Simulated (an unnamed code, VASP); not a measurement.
## One calculation of LiCl, two programs

Contents of INCAR:

```
ALGO = Normal
EDIFF = 1E-6
ENCUT = 750
GGA = CA
GGA_COMPAT = F
ISIF = 2
ISMEAR = 0
ISPIN = 2
LASPH = T
LCHARG = F
LORBIT = 11
LREAL = F
LWAVE = F
MAGMOM = -4 4
NBANDS = 16
NELM = 200
PREC = Accurate
SIGMA = 0.01
```

Contents of KPOINTS:

```
k-points
0
Gamma
  8 8 8
```

The input POSCAR:

```
LiCl
1.0
    0.0000000000      2.3892463316      2.3892463316
    2.3892463316      0.0000000000      2.3892463316
    2.3892463316      2.3892463316      0.0000000000
Li Cl
1 1
Direct
    0.0000000000      0.0000000000      0.0000000000
    0.5000000000      0.5000000000      0.5000000000
```

Input for the unnamed code:

```yaml
crystal:
  lattice:
    - [0.0, 2.3892463316, 2.3892463316]
    - [2.3892463316, 0.0, 2.3892463316]
    - [2.3892463316, 2.3892463316, 0.0]
  atoms:
    - { symbol: Li, position: [0.0, 0.0, 0.0], spin: -4.0 }
    - { symbol: Cl, position: [0.5, 0.5, 0.5], spin: 4.0 }
basis:
  ecutwfc: 420
kpoints:
  mp_grid: { grid: [8, 8, 8] }
hamiltonian:
  xc: lda
scf:
  occupations: { method: fixed }
  lower_state_search: full
  n_extra_bands: 4
output:
  forces: true
  eigenvalues: true
  stress: true
magnetization:
  spin_polarized: true
```

Alike in both runs: task single point; functional LDA; k mesh 8 × 8 × 8; collinear spin.

|  | VASP | unnamed code |
| --- | --- | --- |
| version | VASP 6.6.1 | unnamed code |
| potentials or method | VASP PAW LDA potentials, release 64 (Li_sv, Cl) | scalar-relativistic, plane waves, PAW |
| plane-wave cutoff (eV) | 750 | 420 |
| occupations | gaussian, width 0.01 eV | fixed |
| valence electrons in the cell | 10 | 10 |

```tsv
	VASP	unnamed code	unnamed code less VASP
gap on the k mesh at the Fermi level (eV)	6.62	6.59	-0.033
pressure (GPa)	5.9	6.0	+0.08
net moment per atom (μB)	0.00	0.00	0.000
```

LDA's correlation is that of Perdew and Zunger in VASP and of Perdew and Wang (1992) in the unnamed code. The unnamed code's warnings: seeded moment not kept.

How long it took:

- unnamed code: 31 s of wall time on 1 thread of an Arm Neoverse V2, started by `dft run input.yaml --threads 1 --pin off --max-ram 1228MiB --backend cpu --events-out ev --progress --plain --runs-dir out`.

Each run was timed once on a host shared with other jobs, which can slow it. A time includes anything else that the run computed. The unnamed code was a development build.
